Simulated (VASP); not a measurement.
# ZnGeP2 (I-42d) in VASP: further runs

Runs on ZnGeP2. Level: r2SCAN. Tasks: single point.

All numbers are computed with VASP 6.6.1; they aren't measurements. Logs are shortened: lines on timing, memory, paths and dates and some standing lists are left out, and cuts for length are marked.

### 1 The cell of the first run

It takes space group I-42d (No. 122, tetragonal). The conventional cell has a = 5.501 Å, b = 5.501 Å, c = 10.838 Å, α = 90.00°, β = 90.00°, γ = 90.00°. Zn (site symmetry -4) has 4 P at 2.39 Å within 3.2 Å. Within 3.1 Å of Ge (site symmetry -4) lie 4 P at 2.35 Å. P (site symmetry 2) has 2 Ge at 2.35 Å and 2 Zn at 2.39 Å within 3.1 Å.

### 2 Single point, r2SCAN (strain +1.0%)

POSCAR

```
ZnGeP2
1.0
   -2.7505739907      2.7505739907      5.4192417024
    2.7505739907     -2.7505739907      5.4192417024
    2.7505739907      2.7505739907     -5.4192417024
Zn Ge P
2 2 4
Direct
    0.7500000000      0.2500000000      0.5000000000
    0.0000000000      0.0000000000      0.0000000000
    0.2500000000      0.7500000000      0.5000000000
    0.5000000000      0.5000000000      0.0000000000
    0.1300210890      0.6250000000      0.0050210890
    0.8750000000      0.8699789110      0.4949789110
    0.3750000000      0.3800210890      0.5050210890
    0.6199789110      0.1250000000      0.9949789110
```

INCAR.step1

```
ALGO = Normal
EDIFF = 1E-5
ENCUT = 550
GGA = PE
GGA_COMPAT = False
ISMEAR = 0
LASPH = True
LCHARG = False
LREAL = False
LWAVE = True
NBANDS = 46
NELM = 120
PREC = Accurate
SIGMA = 0.01
```

INCAR.step2

```
ALGO = Normal
EDIFF = 1E-6
ENCUT = 550
GGA_COMPAT = False
ISIF = 2
ISMEAR = 0
ISTART = 1
LASPH = True
LCHARG = True
LELF = True
LMIXTAU = True
LREAL = False
LVHAR = True
LWAVE = False
METAGGA = R2SCAN
NBANDS = 46
NELM = 120
PREC = Accurate
SIGMA = 0.01
```

KPOINTS

```
k-points
0
Gamma
  6 6 6
```

Potentials or basis: VASP PAW PBE potentials, release 64 (Zn, Ge_d, P).

Started as:

```
cat potpaw_PBE.64/Zn/POTCAR potpaw_PBE.64/Ge_d/POTCAR potpaw_PBE.64/P/POTCAR > POTCAR
cp INCAR.step1 INCAR
mpirun -np 1 vasp_std > vasp.out
cp INCAR.step2 INCAR
mpirun -np 1 vasp_std > vasp.out
```

OUTCAR:

```text
EDIFF = 1E-6
   ENCUT = 550
   ISIF = 2
   ISMEAR = 0
   ISTART = 1
   LASPH = True
   LREAL = False
   METAGGA = R2SCAN
   NELM = 120
   PREC = Accurate

 ion  position               nearest neighbor table
   1  0.750  0.250  0.500-   5 2.39   6 2.39   7 2.39   8 2.39
   2  0.000  0.000  0.000-   7 2.39   5 2.39   8 2.39   6 2.39
   3  0.250  0.750  0.500-   5 2.35   6 2.35   7 2.35   8 2.35
   4  0.500  0.500  0.000-   5 2.35   6 2.35   7 2.35   8 2.35
   5  0.130  0.625  0.005-   3 2.35   4 2.35   2 2.39   1 2.39
   6  0.875  0.870  0.495-   3 2.35   4 2.35   2 2.39   1 2.39
   7  0.375  0.380  0.505-   3 2.35   4 2.35   1 2.39   2 2.39
   8  0.620  0.125  0.995-   3 2.35   4 2.35   1 2.39   2 2.39

  LATTYP: Found a body centered tetragonal cell.
 ALAT       =     5.5011479814
 C/A-ratio  =     1.9702221139

  Lattice vectors:

 A1 = (  -2.7505739907,   2.7505739907,   5.4192417024)
 A2 = (   2.7505739907,  -2.7505739907,   5.4192417024)
 A3 = (   2.7505739907,   2.7505739907,  -5.4192417024)

Analysis of symmetry for initial positions (statically):
=====================================================================
 Subroutine PRICEL returns:
 Original cell was already a primitive cell.

 Routine SETGRP: Setting up the symmetry group for a
 body centered tetragonal supercell.

 Subroutine GETGRP returns: Found  8 space group operations
 (whereof  4 operations were pure point group operations)
 out of a pool of 16 trial point group operations.

The static configuration has the point symmetry S_4 .
 The point group associated with its full space group is D_2d.

Analysis of symmetry for dynamics (positions and initial velocities):
=====================================================================
 Subroutine PRICEL returns:
 Original cell was already a primitive cell.

 Routine SETGRP: Setting up the symmetry group for a
 body centered tetragonal supercell.

 Subroutine GETGRP returns: Found  8 space group operations
 (whereof  4 operations were pure point group operations)
 out of a pool of 16 trial point group operations.

The dynamic configuration has the point symmetry S_4 .
 The point group associated with its full space group is D_2d.

 Subroutine INISYM returns: Found  8 space group operations
 (whereof  4 operations are pure point group operations),
 and found     1 'primitive' translations

----------------------------------------------------------------------------------------

                                     Primitive cell

  volume of cell :     164.0005

  direct lattice vectors                    reciprocal lattice vectors
    -2.750573991  2.750573991  5.419241702     0.000000000  0.181780240  0.092263831
     2.750573991 -2.750573991  5.419241702     0.181780240  0.000000000  0.092263831
     2.750573991  2.750573991 -5.419241702     0.181780240  0.181780240  0.000000000

  length of vectors
     6.670794195  6.670794195  6.670794195     0.203854532  0.203854532  0.257076081

  position of ions in fractional coordinates (direct lattice)
     0.750000000  0.250000000  0.500000000
     0.000000000  0.000000000  0.000000000
     0.250000000  0.750000000  0.500000000
     0.500000000  0.500000000  0.000000000
     0.130021089  0.625000000  0.005021089
     0.875000000  0.869978911  0.494978911
     0.375000000  0.380021089  0.505021089
     0.619978911  0.125000000  0.994978911

  ion indices of the primitive-cell ions
   primitive index   ion index
                 1           1
                 2           2
                 3           3
                 4           4
                 5           5
                 6           6
                 7           7
                 8           8

----------------------------------------------------------------------------------------

 KPOINTS: k-points

Automatic generation of k-mesh.
 Grid dimensions read from file:
 generate k-points for:    6    6    6

 Generating k-lattice:

  Cartesian coordinates                     Fractional coordinates (reciprocal lattice)
     0.000000000  0.030296707  0.015377305     0.166666667  0.000000000 -0.000000000
     0.030296707  0.000000000  0.015377305     0.000000000  0.166666667 -0.000000000
     0.030296707  0.030296707  0.000000000     0.000000000  0.000000000  0.166666667

  Length of vectors
     0.033975755  0.033975755  0.042846013

  Shift w.r.t. Gamma in fractional coordinates (k-lattice)
     0.000000000  0.000000000  0.000000000

 Subroutine IBZKPT returns following result:
 ===========================================

 Found     30 irreducible k-points:

 Following reciprocal coordinates:
            Coordinates               Weight
  0.000000  0.000000  0.000000      1.000000
  0.166667  0.000000  0.000000      8.000000
  0.333333  0.000000  0.000000      8.000000
  0.500000  0.000000 -0.000000      4.000000
  0.166667  0.166667  0.000000      8.000000
  0.333333  0.166667 -0.000000     16.000000
[... 16 lines left out ...]
 -0.333333 -0.333333  0.166667      8.000000
 -0.166667 -0.333333  0.166667      8.000000
 [... further k-points ...]
   k-points           NKPTS =     30   k-points in BZ     NKDIM =     30   number of bands    NBANDS=     46
   number of dos      NEDOS =    301   number of ions     NIONS =      8
   total plane-waves  NPLWV = 157464
   dimension x,y,z NGX =    54 NGY =   54 NGZ =   54
   dimension x,y,z NGXF=   108 NGYF=  108 NGZF=  108
   ions per type =               2   2   4
   NGX,Y,Z   is equivalent  to a cutoff of  13.46, 13.46, 13.46 a.u.
   NGXF,Y,Z  is equivalent  to a cutoff of  26.92, 26.92, 26.92 a.u.
 SYSTEM =  unknown system
   PREC   = accura    normal or accurate (medium, high low for compatibility)
   ISTART =      1    job   : 0-new  1-cont  2-samecut
   ICHARG =      0    charge: 1-file 2-atom 10-const
   ISPIN  =      1    spin polarized calculation?
   LNONCOLLINEAR =      F non collinear calculations
   LSORBIT =      F    spin-orbit coupling
   LASPH  =      T    aspherical Exc in radial PAW
   ENCUT  =  550.0 eV  40.42 Ry    6.36 a.u.  12.76 12.76 12.76*2*pi/ulx,y,z
   NELM   =    120;   NELMIN=  2; NELMDL=  0     # of ELM steps
   EDIFF  = 0.1E-05   stopping-criterion for ELM
   LREAL  =      F    real-space projection
   EDIFFG = 0.1E-04   stopping-criterion for IOM
   NSW    =      0    number of steps for IOM
   IBRION =     -1    ionic relax: 0-MD 1-quasi-New 2-CG
   NFREE  =      0    steps in history (QN), initial steepest desc. (CG)
   ISIF   =      2    stress and relaxation
   ISYM   =      2    0-nonsym 1-usesym 2-fastsym
   POTIM  = 0.5000    time-step for ionic-motion
   TEBEG  =    0.0;   TEEND  =   0.0 temperature during run
   PSTRESS=    0.0 pullay stress
   NELECT =      72.0000    total number of electrons
   NUPDOWN=      -1.0000    fix difference up-down
   EMIN   =  10.00;   EMAX   =-10.00  energy-range for DOS
   EFERMI =   0.00;   METHOD = LEGACY
   ISMEAR =     0;   SIGMA  =   0.01  broadening in eV -4-tet -1-fermi 0-gaus
   EFERMI_NEDOS =   21; number of points for ismear=-14 and -15
   IALGO  =     38    algorithm
   IMIX   =      4    mixing-type and parameters
     AMIX     =   0.40;   BMIX     =  1.00
     AMIX_MAG =   1.60;   BMIX_MAG =  1.00
  volume/ion in A,a.u.               =      20.50       138.34
  Fermi-wavevector in a.u.,A,eV,Ry     =   1.244239  2.351271 21.063609  1.548132
  Thomas-Fermi vector in A             =   2.378515
   LORBIT       =      0    0 simple, 1 ext, 2 COOP (PROOUT), +10 PAW based schemes
   METAGGA = R2SCAN    functional components
   LHFCALC =     F    Hartree Fock is set to
   AEXX    =    0.0000 exact exchange contribution
   IVDW    =     0    specifies the selected vdW correction
   LEPSILON=     F    determine dielectric tensor
   LRPA    =     F    only Hartree local field effects (RPA)
 non-spin polarized calculation
 Gauss-broadening in eV      SIGMA  =   0.01
  energy-cutoff  :      550.00
  volume of cell :      164.00
 maximum number of plane-waves:      4837
 NGX is ok and might be reduce to    54

 number of electron      71.9999982 magnetization

 Free energy of the ion-electron system (eV)
  ---------------------------------------------------
  ext. energy  EPLUGINS =         0.00000000
  ---------------------------------------------------
  free energy    TOTEN  =       -83.72661465 eV

  energy without entropy =      -83.72661465  energy(sigma->0) =      -83.72661465

 E-fermi :   4.0195     XC(G=0): -10.4041

 val. band max:        3.9047482375   @ k =   0.0000   0.0000   0.0000
 cond. band min:       5.3806587016   @ k =   0.5000   0.5000  -0.0000
 fundamental gap:      1.4759104641
 Fermi energy:         4.0194964781

 k-point     1 :       0.0000    0.0000    0.0000
  band No.  band energies     occupation
      1     -21.6272      2.00000
      2     -21.6254      2.00000
      3     -21.6254      2.00000
      4     -21.6211      2.00000
      5     -21.6147      2.00000
      6     -21.6147      2.00000
[... 38 lines left out ...]
     45       9.1643      0.00000
     46       9.2076      0.00000

 k-point     2 :       0.1667    0.0000    0.0000
  band No.  band energies     occupation
      1     -21.6271      2.00000
      2     -21.6255      2.00000
      3     -21.6251      2.00000
      4     -21.6211      2.00000
      5     -21.6154      2.00000
      6     -21.6144      2.00000
[... 38 lines left out ...]
     45       9.0677      0.00000
     46       9.7621      0.00000

 k-point     3 :       0.3333    0.0000    0.0000
  band No.  band energies     occupation
      1     -21.6269      2.00000
      2     -21.6259      2.00000
      3     -21.6243      2.00000
      4     -21.6207      2.00000
      5     -21.6171      2.00000
      6     -21.6140      2.00000
[... 1018 lines left out ...]
     45       9.1790      0.00000
     46       9.9079      0.00000

 k-point    24 :      -0.1667   -0.3333    0.1667
  band No.  band energies     occupation
      1     -21.6265      2.00000
      2     -21.6263      2.00000
      3     -21.6256      2.00000
      4     -21.6218      2.00000
      5     -21.6146      2.00000
      6     -21.6138      2.00000
[... 38 lines left out ...]
     45       8.7806      0.00000
     46       9.2715      0.00000

 [... further k-points ...]

------------------------ aborting loop because EDIFF is reached ----------------------------------------

  FORCE on cell =-STRESS in cart. coord.  units (eV):
  Direction    XX          YY          ZZ          XY          YZ          ZX
  --------------------------------------------------------------------------------------
  -------------------------------------------------------------------------------------
  Total       -2.4835182     -2.4835182     -2.5262540      0.0000000      0.0000000     -0.0000000
  in kB      -24.2623436    -24.2623436    -24.6798441      0.0000000      0.0000000     -0.0000000
  external PRESSURE =     -24.4015105 kB  Pullay stress =       0.0000000 kB

 VOLUME and BASIS-vectors are now :
 -----------------------------------------------------------------------------
  energy-cutoff  :      550.00
  volume of cell :      164.00
      direct lattice vectors                 reciprocal lattice vectors
    -2.750573991  2.750573991  5.419241702     0.000000000  0.181780240  0.092263831
     2.750573991 -2.750573991  5.419241702     0.181780240  0.000000000  0.092263831
     2.750573991  2.750573991 -5.419241702     0.181780240  0.181780240  0.000000000

 POSITION                                       TOTAL-FORCE (eV/Angst)
 -----------------------------------------------------------------------------------
     -0.00000      2.75057      2.70962        -0.000000     -0.000000     -0.000000
      0.00000      0.00000      0.00000         0.000000     -0.000000      0.000000
      2.75057     -0.00000      2.70962        -0.000000     -0.000000      0.000000
      0.00000      0.00000      5.41924         0.000000     -0.000000     -0.000000
      1.37529     -1.34767      4.06443         0.000000      0.012030      0.000000
      1.34767      1.37529      6.77405        -0.012030     -0.000000     -0.000000
      1.40291      1.37529      1.35481         0.012030     -0.000000      0.000000
      1.37529      4.09824     -1.35481        -0.000000     -0.012030     -0.000000
 -----------------------------------------------------------------------------------
    total drift:                               -0.000005     -0.000005     -0.000005

  FREE ENERGIE OF THE ION-ELECTRON SYSTEM (eV)
  ---------------------------------------------------
  free  energy   TOTEN  =       -83.7266146530 eV

  energy  without entropy=      -83.7266146530  energy(sigma->0) =      -83.72661465
```

It took 29 min on 1 thread of Oxide Virtual Turin-like, shared host; peak memory 0.53 GiB.

Results:

```yaml
Free_energy: -83.7266 eV
Pressure: -2.4 GPa
Largest_force: 0.012 eV/Å
Band_gap_on_the_k_mesh: 1.48 eV (least direct gap 1.62 eV)
```

Forces on the atoms (eV/Å):
```
Zn   0.000  0.000  0.000
Zn   0.000  0.000  0.000
Ge   0.000  0.000  0.000
Ge   0.000  0.000  0.000
P    0.000  0.012  0.000
P   -0.012  0.000  0.000
P    0.012  0.000  0.000
P    0.000 -0.012  0.000
```

Levels at points of the mesh, in eV from the valence-band top:
| k point | band 34 | band 35 | band 36 | band 37 | band 38 | band 39 |
| --- | --- | --- | --- | --- | --- | --- |
| (0.00, 0.00, 0.00) | -0.08 | -0.08 | 0.00 | 1.62 | 1.70 | 1.94 |
| (0.50, 0.00, 0.00) | -1.85 | -1.63 | -0.94 | 2.60 | 2.77 | 3.09 |
| (0.50, 0.50, 0.00) | -1.20 | -0.74 | -0.74 | 1.48 | 1.48 | 3.34 |
| (0.50, 0.50, 0.50) | -1.94 | -1.34 | -1.34 | 1.53 | 1.53 | 1.79 |

Caveat: the cell differs from its parent crystal (strain +1.0%); the PAW data sets were made with another functional, which shifts forces and pressure a little. A k mesh can miss the band edges.

(Part 1 of 2 ends here.)
